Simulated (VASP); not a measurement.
# Hf16O31 (a cell with a defect) in VASP: further runs

Runs on Hf16O31 (a cell with a defect). Level: PBE. Tasks: single point.

Program: VASP 6.6.1. These are calculated values, not measurements. Logs are shortened: lines on timing, memory, paths and dates and some standing lists are left out, and cuts for length are marked.

### 1 The cell of the first run

The cell holds a defect, 47 atoms: a = 7.216 Å, b = 7.216 Å, c = 10.064 Å, α = 90.00°, β = 90.00°, γ = 91.57°.

### 2 Single point, PBE, collinear spin

Contents of INCAR:

```
PREC     = Accurate       # precision mode
ENCUT    = 520            # plane-wave cutoff, eV
EDIFF    = 1E-6           # SCF threshold, eV
ISMEAR   = 0              # smearing method
SIGMA    = 0.05           # smearing width, eV
LREAL    = Auto         
LASPH    = True           # aspherical terms in the spheres
NELM     = 200            # most SCF steps
ALGO     = Normal         # electronic algorithm
ISIF     = 2              # what is computed and relaxed
LWAVE    = False          # write WAVECAR
LCHARG   = False          # write CHGCAR
ISPIN    = 2              # spin polarisation
MAGMOM   = 0.2 0 0 0 0 0 0 0.2 0 0.2 0 0.2 0 0 0 0 0 0 0 0 0 0 0 0 0 0 0 0 0 0 0 0 0 0 0 0 0 0 0 0 0 0 0 0 0 0 0 # initial moments
LORBIT   = 11             # projections on sites
LMAXMIX  = 4              # l up to which the mixer works
GGA      = PE             # functional
NBANDS   = 206            # bands
NELECT   = 344.0        
GGA_COMPAT= False        
NCORE    = 4
```

Contents of KPOINTS:

```
Automatic mesh
0
Gamma
  2 2 1
```

Contents of POSCAR:

```
Hf16O31
1.0
    3.5580190000     -3.5580190000     -5.1718610000
    3.5580190000     -3.5580190000      5.1718610000
   -7.1160390000     -7.1160390000      0.0000000000
Hf O
16 31
Direct
    0.7335559924      0.2488050021      0.7562607082
    0.2532722213      0.7484355585      0.7498938947
    0.5001161417      0.0010086667      0.5010791068
   -0.0012398809      0.4950783043      0.4991217151
    0.2540980248      0.7503358483      0.2501113013
    0.7483184238      0.2491072984      0.2481389361
    0.0007334895      0.4959342239     -0.0007304819
    0.5005897025      0.0154941972     -0.0069902742
   -0.0000058229     -0.0018331537      0.0003421280
    0.4994258376      0.5054125093      0.0021569305
    0.7510593497      0.7493717443      0.7489112460
    0.2438371088      0.2498253168      0.7469449461
    0.5010011433      0.5015113094      0.5005962394
   -0.0001671418     -0.0032501692      0.4985322616
    0.2478052888      0.2481799310      0.2485873767
    0.7524559916      0.7494305662      0.2507445067
    0.0237706559      0.7256887038      0.8746809746
    0.2749944429      0.9755848450      0.6269849498
    0.7750196679      0.4748447862      0.6245503080
    0.0249951479      0.7241690675      0.3746203421
    0.5236028225      0.2254688108      0.3744420057
    0.7736321102      0.4741746619      0.1222478932
    0.2743430378      0.9740788718      0.1247188530
    0.7157039265      0.5185630111      0.8702904133
    0.2309485960      0.0338662992      0.8790836800
    0.4785618189      0.2774406219      0.6315634010
    0.9757491862      0.7749376197      0.6254139455
    0.2265596408      0.0235670673      0.3750304460
    0.7256334775      0.5226028975      0.3741870608
    0.9742251984      0.7734708710      0.1238650054
    0.4716149379      0.2705012843      0.1172887590
    0.9734619836      0.2774338888      0.8678330988
    0.4717627140      0.7756663303      0.8813792122
    0.7251471918      0.0247205874      0.6258242723
    0.2254875318      0.5264847024      0.6244034868
    0.4740439549      0.7719592461      0.3827087282
    0.9773479016      0.2752140842      0.3664921489
    0.2227593882      0.5237477703      0.1246885686
    0.7245436703      0.0239861677      0.1235091552
    0.7683322007      0.9808125989      0.8747038495
    0.2799692254      0.4691997974      0.8745794914
    0.5226671981      0.7240000556      0.6302479405
    0.0312015854      0.2279825088      0.6130957065
    0.2768404546      0.4725153692      0.3745001675
    0.7730515687      0.9762326623      0.3746383590
    0.0251779261      0.2265212049      0.1190143459
    0.5212507077      0.7179565056      0.1361360328
```

Potentials or basis: VASP PAW PBE potentials, release 64 (Hf_pv, O).

Launch:

```console
> cat potpaw_PBE.64/Hf_pv/POTCAR potpaw_PBE.64/O/POTCAR > POTCAR
> mpirun -np 4 vasp_std > vasp.out
```

OUTCAR:

```text
PREC = Accurate
   ENCUT = 520
   EDIFF = 1E-6
   ISMEAR = 0
   LREAL = Auto
   LASPH = True
   NELM = 200
   ISIF = 2
   ISPIN = 2
   LORBIT = 11
   GGA = PE
   NELECT = 344.0

 ion  position               nearest neighbor table
   1  0.734  0.249  0.756-  32 2.07  34 2.08  19 2.12  26 2.24  24 2.27  40 2.29  43 2.59   8 3.34
                             3 3.53  12 3.54  10 3.55   7 3.56  13 3.60  11 3.61  11 3.61   9 3.63
   2  0.253  0.748  0.750-  35 2.05  18 2.06  33 2.06  17 2.08  42 2.30  27 2.37  41 2.39  25 2.44
                             3 3.55   8 3.56   7 3.57  13 3.58  10 3.58   4 3.59  11 3.59  12 3.60
   3  0.500  0.001  0.501-  36 2.04  34 2.06  21 2.06  18 2.06  45 2.36  28 2.36  42 2.39  26 2.40
                             1 3.53   2 3.55   5 3.55   6 3.57  12 3.60  11 3.60  13 3.60  14 3.61
   4  0.999  0.495  0.499-  19 2.05  35 2.07  37 2.08  20 2.08  43 2.26  29 2.35  44 2.38  27 2.40
                             6 3.55  12 3.56   5 3.59   2 3.59  13 3.59  14 3.60  15 3.60  16 3.60
   5  0.254  0.750  0.250-  23 2.05  38 2.07  36 2.08  20 2.08  47 2.26  28 2.35  44 2.37  30 2.40
                             3 3.55  10 3.56   4 3.59   7 3.59  15 3.59  13 3.60  16 3.60  14 3.60
   6  0.748  0.249  0.248-  37 2.04  39 2.06  21 2.06  22 2.06  29 2.36  45 2.36  46 2.39  31 2.40
                             8 3.53   7 3.55   4 3.55   3 3.57  10 3.60   9 3.60  15 3.60  16 3.61
   7  0.001  0.496  0.999-  38 2.05  22 2.06  32 2.06  17 2.08  46 2.30  30 2.37  41 2.39  24 2.44
                             6 3.55   1 3.56   2 3.57  15 3.58  12 3.58   9 3.59   5 3.59  10 3.60
   8  0.501  0.015  0.993-  33 2.07  39 2.08  23 2.12  31 2.24  25 2.27  40 2.29  47 2.59   1 3.34
                             6 3.53  10 3.54  12 3.55   2 3.56  15 3.60   9 3.61   9 3.61  11 3.63
   9  1.000  0.998  0.000-  46 2.04  30 2.05  25 2.08  40 2.10  17 2.35  23 2.35  39 2.35  32 2.43
[... 44 lines left out ...]
  46  0.025  0.227  0.119-   9 2.04  15 2.07   7 2.30   6 2.39
  47  0.521  0.718  0.136-  16 2.04  10 2.04   5 2.26   8 2.59

  LATTYP: Found a base centered orthorhombic cell.
 ALAT       =    10.0635974500
 B/A-ratio  =     1.0278354288
 C/A-ratio  =     1.0000001405

  Lattice vectors:

 A1 = (   3.5580190000,  -3.5580190000,  -5.1718610000)
 A2 = (   3.5580190000,  -3.5580190000,   5.1718610000)
 A3 = (  -7.1160390000,  -7.1160390000,   0.0000000000)

Analysis of symmetry for initial positions (statically):
=====================================================================
 Subroutine PRICEL returns:
 Original cell was already a primitive cell.

 Routine SETGRP: Setting up the symmetry group for a
 base centered orthorhombic supercell.

 Subroutine GETGRP returns: Found  1 space group operations
 (whereof  1 operations were pure point group operations)
 out of a pool of  8 trial point group operations.

The static configuration has the point symmetry C_1 .

Analysis of symmetry for dynamics (positions and initial velocities):
=====================================================================
 Subroutine PRICEL returns:
 Original cell was already a primitive cell.

 Routine SETGRP: Setting up the symmetry group for a
 base centered orthorhombic supercell.

 Subroutine GETGRP returns: Found  1 space group operations
 (whereof  1 operations were pure point group operations)
 out of a pool of  8 trial point group operations.

The dynamic configuration has the point symmetry C_1 .

Analysis of structural, dynamic, and magnetic symmetry:
=====================================================================
 Subroutine PRICEL returns:
 Original cell was already a primitive cell.

 Routine SETGRP: Setting up the symmetry group for a
 base centered orthorhombic supercell.

 Subroutine GETGRP returns: Found  1 space group operations
 (whereof  1 operations were pure point group operations)
 out of a pool of  8 trial point group operations.

The overall configuration has the point symmetry C_1 .

 Subroutine INISYM returns: Found  1 space group operations
[... 44 lines left out ...]
  ---------------------------------------------------
  free energy    TOTEN  =      -484.66294213 eV

  energy without entropy =     -484.66294213  energy(sigma->0) =     -484.66294213

 E-fermi :   4.0181     XC(G=0): -11.6783

 val. band max:        3.7510941158   @ k =   0.5000   0.5000   0.0000
 cond. band min:       4.2717746695   @ k =   0.0000   0.0000   0.0000
 fundamental gap:      0.5206805537
 Fermi energy:         4.0181171634

 spin component 1

 k-point     1 :       0.0000    0.0000    0.0000
  band No.  band energies     occupation
      1     -26.8859      1.00000
      2     -26.7784      1.00000
      3     -26.6136      1.00000
      4     -26.5715      1.00000
      5     -26.5526      1.00000
      6     -26.5261      1.00000
[... 737 lines left out ...]
    183       8.9101      0.00000
    184       8.9527      0.00000
 Fermi energy:         4.0181171634

 spin component 2

 k-point     1 :       0.0000    0.0000    0.0000
  band No.  band energies     occupation
      1     -26.8860      1.00000
      2     -26.7784      1.00000
      3     -26.6136      1.00000
      4     -26.5715      1.00000
      5     -26.5526      1.00000
      6     -26.5261      1.00000
[... 737 lines left out ...]
    183       8.9100      0.00000
    184       8.9527      0.00000
 [bands above 184 left out]

------------------------ aborting loop because EDIFF is reached ----------------------------------------

  FORCE on cell =-STRESS in cart. coord.  units (eV):
  Direction    XX          YY          ZZ          XY          YZ          ZX
  --------------------------------------------------------------------------------------
  -------------------------------------------------------------------------------------
  Total       -2.3124082     -2.0132485     -7.9696194     -0.1192191     -0.0091739      0.0017294
  in kB       -7.0732933     -6.1582107    -24.3778134     -0.3646725     -0.0280615      0.0052900
  external PRESSURE =     -12.5364391 kB  Pullay stress =       0.0000000 kB

 VOLUME and BASIS-vectors are now :
 -----------------------------------------------------------------------------
  energy-cutoff  :      520.00
  volume of cell :      523.79
      direct lattice vectors                 reciprocal lattice vectors
     3.558019000 -3.558019000 -5.171861000     0.070263818 -0.070263818 -0.096676999
     3.558019000 -3.558019000  5.171861000     0.070263818 -0.070263818  0.096676999
    -7.116039000 -7.116039000  0.000000000    -0.070263808 -0.070263808  0.000000000

 POSITION                                       TOTAL-FORCE (eV/Angst)
 -----------------------------------------------------------------------------------
     -1.88632     -8.87684     -2.50706         4.882569      0.269364     -1.785087
     -1.77218     -8.90037      2.56092         0.465087      0.954224      0.060028
     -1.78269     -5.34871     -2.58131         0.374966      0.997107     -0.235909
      1.76334     -8.86688     -2.60497         0.895522      0.232206      0.105550
      1.79399     -5.35360      2.56647        -0.888293     -0.225257      0.104842
      1.78309     -5.31463     -2.58185        -0.368455     -0.988061     -0.237288
[... 39 lines left out ...]
      0.04864     -1.74246      1.04132         0.116516      0.344869     -0.154057
      3.44037     -5.37787      1.01734         0.676823      0.840142      0.246050
 -----------------------------------------------------------------------------------
    total drift:                                0.003752     -0.009382      0.000214

  FREE ENERGIE OF THE ION-ELECTRON SYSTEM (eV)
  ---------------------------------------------------
  free  energy   TOTEN  =      -484.6629421254 eV

  energy  without entropy=     -484.6629421254  energy(sigma->0) =     -484.66294213

 total charge

# of ion       s       p       d       tot
------------------------------------------
    1        0.302   6.522   1.372   8.196
    2        0.308   6.582   1.438   8.329
    3        0.309   6.587   1.443   8.339
    4        0.306   6.589   1.421   8.316
    5        0.306   6.589   1.421   8.316
    6        0.309   6.587   1.444   8.340
[... 39 lines left out ...]
   46        1.563   3.554   0.000   5.117
   47        1.567   3.534   0.000   5.101
--------------------------------------------------
tot         53.377 215.108  22.916 291.401

 magnetization (x)

# of ion       s       p       d       tot
------------------------------------------
    1       -0.000   0.000  -0.000   0.000
    2        0.000  -0.000   0.000   0.000
    3        0.000  -0.000   0.000   0.000
    4       -0.000  -0.000   0.000   0.000
    5       -0.000  -0.000   0.000   0.000
    6        0.000  -0.000   0.000   0.000
[... 39 lines left out ...]
   46       -0.000  -0.000   0.000  -0.000
   47        0.000   0.000   0.000   0.000
--------------------------------------------------
tot         -0.000  -0.000   0.000  -0.000
```

It took 4.9 min on 4 MPI ranks of AMD EPYC 9R45 (Zen 5), shared host; peak memory 0.34 GiB.

What came out:

```
Free energy                                           : -484.6629 eV
Largest force                                         : 5.206 eV/Å
Net moment                                            : 0.00 μB per cell
Valence electrons inside the program's atomic spheres : Hf 8.20, 8.33, 8.34, 8.32, 8.31, 8.42, 8.30, 8.35 (each value once); O 5.10, 5.11, 5.09, 5.12 (each value once)
```

Forces in eV/Å, atoms in the order of the input:
```
Hf   4.883  0.269 -1.785
Hf   0.465  0.954  0.060
Hf   0.375  0.997 -0.236
Hf   0.896  0.232  0.106
Hf  -0.888 -0.225  0.105
Hf  -0.368 -0.988 -0.237
Hf  -0.470 -0.965  0.062
Hf  -4.887 -0.274 -1.765
Hf  -0.926 -0.824 -0.170
Hf  -0.461 -2.988  2.283
Hf   0.921  0.819 -0.163
Hf   0.442  2.979  2.276
Hf   0.932  0.399  0.556
Hf   0.377  0.814 -0.390
Hf  -0.924 -0.391  0.549
Hf  -0.368 -0.806 -0.390
O    0.006  0.003  0.142
O   -0.186 -0.525  0.121
O   -1.097 -0.114 -0.419
O   -0.004 -0.002 -0.026
O   -0.002 -0.004  0.008
O    0.183  0.526  0.120
O    1.095  0.117 -0.419
O   -1.541  1.021 -0.539
O    1.548 -1.006 -0.541
O   -1.794 -1.190 -0.565
O   -0.346 -0.095  0.159
O    0.067 -0.011  0.043
O   -0.073  0.005  0.041
O    0.344  0.095  0.154
O    1.799  1.182 -0.569
O   -0.055  0.663  0.196
O    0.055 -0.651  0.199
O   -0.332 -0.915  0.396
O   -0.311 -0.230 -0.194
O    0.006  0.012 -0.005
O   -0.013 -0.020 -0.005
O    0.314  0.227 -0.197
O    0.328  0.906  0.397
O    0.005  0.003  1.848
O    0.007  0.004 -1.318
O   -0.112 -0.346 -0.150
O   -0.671 -0.837  0.253
O   -0.007 -0.003 -0.102
O   -0.003 -0.003  0.017
O    0.117  0.345 -0.154
O    0.677  0.840  0.246
```

Levels at points of the mesh, in eV from the Fermi level:
Spin up:
| k point | band 168 | band 169 | band 170 | band 171 | band 172 | band 173 | band 174 | band 175 | band 176 | band 177 |
| --- | --- | --- | --- | --- | --- | --- | --- | --- | --- | --- |
| (0.00, 0.00, 0.00) | -0.63 | -0.57 | -0.50 | -0.33 | -0.32 | 0.25 | 2.81 | 3.39 | 4.07 | 4.08 |
| (0.50, 0.00, 0.00) | -0.71 | -0.67 | -0.62 | -0.57 | -0.49 | 0.38 | 2.81 | 3.43 | 4.00 | 4.35 |
| (0.00, 0.50, 0.00) | -0.71 | -0.67 | -0.62 | -0.57 | -0.49 | 0.38 | 2.81 | 3.43 | 4.00 | 4.35 |
| (0.50, 0.50, 0.00) | -0.43 | -0.39 | -0.37 | -0.30 | -0.27 | 0.30 | 2.85 | 3.51 | 3.99 | 4.43 |
Spin down:
| k point | band 168 | band 169 | band 170 | band 171 | band 172 | band 173 | band 174 | band 175 | band 176 | band 177 |
| --- | --- | --- | --- | --- | --- | --- | --- | --- | --- | --- |
| (0.00, 0.00, 0.00) | -0.63 | -0.57 | -0.50 | -0.33 | -0.32 | 0.25 | 2.81 | 3.39 | 4.07 | 4.08 |
| (0.50, 0.00, 0.00) | -0.71 | -0.67 | -0.62 | -0.57 | -0.49 | 0.38 | 2.81 | 3.43 | 4.00 | 4.35 |
| (0.00, 0.50, 0.00) | -0.71 | -0.67 | -0.62 | -0.57 | -0.49 | 0.38 | 2.81 | 3.43 | 4.00 | 4.35 |
| (0.50, 0.50, 0.00) | -0.43 | -0.39 | -0.37 | -0.30 | -0.27 | 0.30 | 2.85 | 3.51 | 3.99 | 4.43 |

Caveat: the k points lie up to 0.62 Å⁻¹ apart; the cell carries a net charge on a neutralising background, which shifts energy and pressure; the cell is charged against a uniform background, so pressure and absolute levels hang on convention; spin-orbit coupling is left out, which moves the levels of the heavy elements.

### 3 Single point, PBE, collinear spin

INCAR, as its differences from that of step 2:

```diff
@@ -6,3 +6,3 @@
 LREAL    = Auto         
-LASPH    = True           # aspherical terms in the spheres
+LASPH    = T              # aspherical terms in the spheres
 NELM     = 200            # most SCF steps
@@ -10,4 +10,4 @@
 ISIF     = 2              # what is computed and relaxed
-LWAVE    = False          # write WAVECAR
-LCHARG   = False          # write CHGCAR
+LWAVE    = F              # write WAVECAR
+LCHARG   = F              # write CHGCAR
 ISPIN    = 2              # spin polarisation
@@ -18,4 +18,3 @@
 NBANDS   = 206            # bands
-NELECT   = 344.0        
-GGA_COMPAT= False        
+GGA_COMPAT= F            
 NCORE    = 4
```

KPOINTS is that of step 2.

POSCAR is that of step 2.

Potentials or basis: VASP PAW PBE potentials, release 64 (Hf_pv, O).

Launch:

```console
> cat potpaw_PBE.64/Hf_pv/POTCAR potpaw_PBE.64/O/POTCAR > POTCAR
> mpirun -np 4 vasp_std > vasp.out
```

Wall time 11 min (4 MPI ranks of Oxide Virtual Turin-like, shared host); peak memory 0.34 GiB.

The run converged. Its results:

| Quantity | Value |
| --- | --- |
| Free energy | -474.3508 eV |
| Pressure | 4.5 GPa |
| Largest force | 0.161 eV/Å |
| Band gap on the k mesh | 1.72 eV |
| Net moment | 0.00 μB per cell |
| Valence electrons inside the program's atomic spheres | Hf 8.28, 8.37, 8.38, 8.36, 8.44, 8.35, 8.40 (each value once); O 5.11, 5.12, 5.13 (each value once) |

Forces on the atoms (eV/Å):
```
Hf   0.141  0.008 -0.076
Hf   0.002  0.011 -0.009
Hf   0.010  0.013 -0.013
Hf  -0.004  0.002 -0.013
Hf   0.009  0.005 -0.015
Hf  -0.003 -0.007 -0.014
Hf  -0.006 -0.019 -0.007
Hf  -0.142 -0.010 -0.050
Hf  -0.018 -0.008 -0.007
Hf  -0.019 -0.061  0.089
Hf   0.015  0.003 -0.001
Hf   0.001  0.053  0.084
Hf   0.013  0.000  0.012
Hf   0.014  0.002  0.001
Hf  -0.004  0.006  0.007
Hf  -0.006  0.006  0.001
O    0.006  0.003 -0.034
O   -0.003 -0.010 -0.046
O    0.005  0.004 -0.026
O   -0.004 -0.002 -0.028
O   -0.002 -0.004 -0.037
O   -0.001  0.011 -0.047
O   -0.001 -0.001 -0.029
O   -0.035  0.028  0.031
O    0.037 -0.015  0.031
O   -0.036 -0.033  0.018
O   -0.005 -0.003  0.047
O   -0.005  0.001  0.036
O    0.000 -0.006  0.034
O    0.003  0.003  0.042
O    0.036  0.024  0.018
O    0.002  0.001  0.033
O   -0.002  0.007  0.037
O   -0.007 -0.004  0.034
O    0.000 -0.003  0.033
O   -0.013 -0.006  0.038
O    0.006  0.000  0.038
O    0.003 -0.001  0.031
O    0.003 -0.003  0.036
O    0.004  0.003  0.016
O    0.005  0.004 -0.068
O   -0.006 -0.005 -0.042
O    0.027  0.018 -0.033
O   -0.007 -0.003 -0.035
O   -0.003 -0.002 -0.032
O    0.009  0.003 -0.047
O   -0.021 -0.015 -0.039
```

Stress tensor (GPa, compression positive):
```
4.80 0.08 0.00
0.08 5.09 0.00
0.00 0.00 3.46
```

Levels at points of the mesh, in eV from the valence-band top:
Spin up:
```csv
k point,band 170,band 171,band 172,band 173,band 174,band 175,band 176,band 177
"(0.00, 0.00, 0.00)",-2.82,-2.79,-2.76,-0.09,1.74,1.93,2.07,2.38
"(0.50, 0.00, 0.00)",-2.93,-2.86,-2.80,0.00,1.72,2.20,2.45,2.50
"(0.00, 0.50, 0.00)",-2.93,-2.86,-2.80,0.00,1.72,2.20,2.45,2.50
"(0.50, 0.50, 0.00)",-2.73,-2.71,-2.67,-0.06,1.72,2.34,2.40,2.42
```
Spin down:
```tsv
k point	band 171	band 172	band 173	band 174	band 175	band 176
(0.00, 0.00, 0.00)	-2.79	-2.76	-0.09	1.74	1.93	2.07
(0.50, 0.00, 0.00)	-2.86	-2.80	0.00	1.72	2.20	2.45
(0.00, 0.50, 0.00)	-2.86	-2.80	0.00	1.72	2.20	2.45
(0.50, 0.50, 0.00)	-2.71	-2.67	-0.06	1.72	2.34	2.40
```

Caveat: the k points lie up to 0.62 Å⁻¹ apart; spin-orbit coupling is left out, which moves the levels of the heavy elements.
